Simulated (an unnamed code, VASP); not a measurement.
## Two plane-wave programs on BN

```
B N
1.0
    -2.55394    0.00000    0.00000
     1.27697   -2.21178    0.00000
    -0.51079    0.00000   12.68056
B N
6 6
Cartesian
  0.0000 -1.4745 2.9044
  0.0000 -1.4745 7.1312
  0.0000 -1.4745 11.3581
  -1.2770 -0.7373 0.7909
  -1.2770 -0.7373 5.0178
  -1.2770 -0.7373 9.2447
  0.0000 -1.4745 1.3216
  0.0000 -1.4745 5.5485
  0.0000 -1.4745 9.7753
  -1.2770 -0.7373 11.8888
  -1.2770 -0.7373 3.4351
  -1.2770 -0.7373 7.6619
```

Alike in both runs: task single point; functional PBE; k mesh 10 × 10 × 2; occupations gaussian, width 0.05 eV; no spin polarisation.

```csv
,VASP,unnamed code
version,VASP 6.6.1,unnamed code
potentials or method,"VASP PAW PBE potentials, release 64 (B, N)","scalar-relativistic, plane waves, PAW"
plane-wave cutoff (eV),520,420
valence electrons in the cell,48,48
```

VASP gave:

```
gap on the k mesh at the Fermi level (eV)                     : 4.95
least direct gap on the mesh (eV)                             : 7.09
pressure (GPa)                                                : 0.1
traceless stress, the component that is largest in VASP (GPa) : 11.82
rms of the force components (eV/Å)                            : 0.583
```

Task: What did the unnamed code give for the same quantities?

Result: gap on the k mesh at the Fermi level (eV): 4.96; least direct gap on the mesh (eV): 7.10; pressure (GPa): -0.1; traceless stress, the component that is largest in VASP (GPa): 11.81; rms of the force components (eV/Å): 0.584.

Atom by atom the forces differ by 0.003 eV/Å (rms over components). The functional is the same, so the differences come from potentials, cutoffs and numerics.

Cost of the runs:

|  | VASP | unnamed code |
| --- | --- | --- |
| wall time | not given | 11 s |
| run on | 1 core | 2 threads |
| processor | Intel Xeon Platinum 8259CL (Skylake/Cascade Lake) | Arm Neoverse V2 |
| launch command | `mpirun -np 1 vasp_std > vasp.out` | `dft run input.yaml --threads 2 --pin off --max-ram 5120MiB --backend cpu --events-out ev --progress --plain --runs-dir out` |

Each run was timed once on a host shared with other jobs, which can slow it. A run may also have computed things that aren't shown. The unnamed code was a development build. These times show the scale of the cost.
